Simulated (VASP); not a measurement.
Crystal: KTaO3.

```
CELL_PARAMETERS angstrom
3.98830 0.00000 0.00000
0.00000 3.98830 0.00000
0.00000 0.00000 3.98830
ATOMIC_POSITIONS crystal
K 0.50000 0.50000 0.50000
Ta 0.00000 0.00000 0.00000
O 0.50000 0.00000 0.00000
O 0.00000 0.50000 0.00000
O 0.00000 0.00000 0.50000
```

Base run:

- Program: VASP 6.6.1
- Functional: PBEsol
- Potentials or basis: VASP PAW PBE potentials, release 64 (K_sv, Ta_pv, O)
- Cutoff: 520 eV
- k mesh: 6 × 6 × 6
- Occupations: fermi-dirac, width 0.02 eV
- Spin: no spin polarisation

Its results: band gap on the k mesh 2.08 eV (least direct gap 2.71 eV); pressure 0.3 GPa.

Q: After a change of settings the same cell gave: band gap on the k mesh 2.60 eV (least direct gap 3.25 eV); pressure 1.1 GPa. Which change was it?
A. functional from PBEsol to LDA; potentials or basis from VASP PAW PBE potentials, release 64 (K_sv, Ta_pv, O) to VASP PAW LDA potentials, release 64 (K_sv, Ta_pv, O)
B. cutoff from 520 eV to 600 eV; further incar settings from ALGO = Normal; EDIFF = 1e-08; NBANDS = 27 to ALGO = Normal; EDIFF = 1e-06; NBANDS = 27
C. functional from PBEsol to r2SCAN; cutoff from 520 eV to 580 eV
D. k mesh from 6 × 6 × 6 to 8 × 8 × 8

A: C.

Caveats: the PAW data sets were made with another functional, which shifts forces and pressure a little; spin-orbit coupling is left out, which moves the levels of the heavy elements.

Cost: 7 timed runs behind this (inputs of 5 atoms) needed 25 s to 4.2 min of wall time each (median 66 s), on one MPI rank of Intel Xeon 8259CL. For example: PBEsol single point, 57 s. Launch command: `mpirun -np 1 vasp_std > vasp.out`. The hosts were shared with other jobs.
